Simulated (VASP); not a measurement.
Here is a VASP 6.6.1 calculation.

Contents of INCAR:

```
PREC     = Accurate       # precision mode
ENCUT    = 600            # plane-wave cutoff, eV
EDIFF    = 1E-7           # SCF threshold, eV
ISMEAR   = 0              # smearing method
SIGMA    = 0.15           # smearing width, eV
LREAL    = False          # projectors in reciprocal space
LASPH    = True           # aspherical terms in the spheres
NELM     = 120            # most SCF steps
ALGO     = Normal         # electronic algorithm
ISIF     = 3              # what is computed and relaxed
LWAVE    = False          # write WAVECAR
LCHARG   = False          # write CHGCAR
GGA      = PE             # functional
IBRION   = 2              # ionic algorithm
NSW      = 36             # ionic steps
EDIFFG   = -0.08          # ionic threshold
GGA_COMPAT= False        
NELMIN   = 4
```

KPOINTS

```
regular mesh
0
Gamma
  3 3 3
```

The input POSCAR:

```
PtF2
1.0
    4.5255203700      0.0000000000      0.0000000000
   -2.2627601900      3.9192156100      0.0000000000
    0.0000000000      0.0000000000      4.9704688800
Pt F
2 4
Direct
    0.3333333300      0.6666666700      0.5000000000
    0.6666666700      0.3333333300      0.5000000000
    0.3333333300      0.6666666700      0.2249491800
    0.3333333300      0.6666666700      0.7750508200
    0.6666666700      0.3333333300      0.7750508200
    0.6666666700      0.3333333300      0.2249491800
```

Potentials or basis: VASP PAW PBE potentials, release 64 (Pt, F).

Launch:

```sh
$ cat potpaw_PBE.64/Pt/POTCAR potpaw_PBE.64/F/POTCAR > POTCAR
$ mpirun -np 1 vasp_std > vasp.out
```

What does it give for the relaxed volume?

18.56 Å³/atom.

Estimate the band gap on the k mesh.

zero (bands 24 and 25 overlap by 0.07 eV).

Predict the relaxed cell.

a = 4.519 Å, b = 4.519 Å, c = 6.297 Å, α = 90.00°, β = 90.00°, γ = 120.00°.

Final structure:
```
Pt F
1.0
     4.51936    0.00000    0.00000
    -2.25968    3.91388    0.00000
     0.00000    0.00000    6.29665
Pt F
2 4
Direct
  0.33333 0.66667 0.50000
  0.66667 0.33333 0.50000
  0.33333 0.66667 0.79978
  0.33333 0.66667 0.20022
  0.66667 0.33333 0.20022
  0.66667 0.33333 0.79978
```

Caveat: the k points lie up to 0.54 Å⁻¹ apart in the final cell; the volume moved by over 15 % at a fixed basis, so the end points are rough; spin-orbit coupling is left out, which moves the levels of the heavy elements.

Timing: the PBE cell relaxation behind this (6 atoms in its input) took 9.5 min of wall time on one MPI rank of Intel Xeon (Emerald Rapids). The host was shared with other jobs.
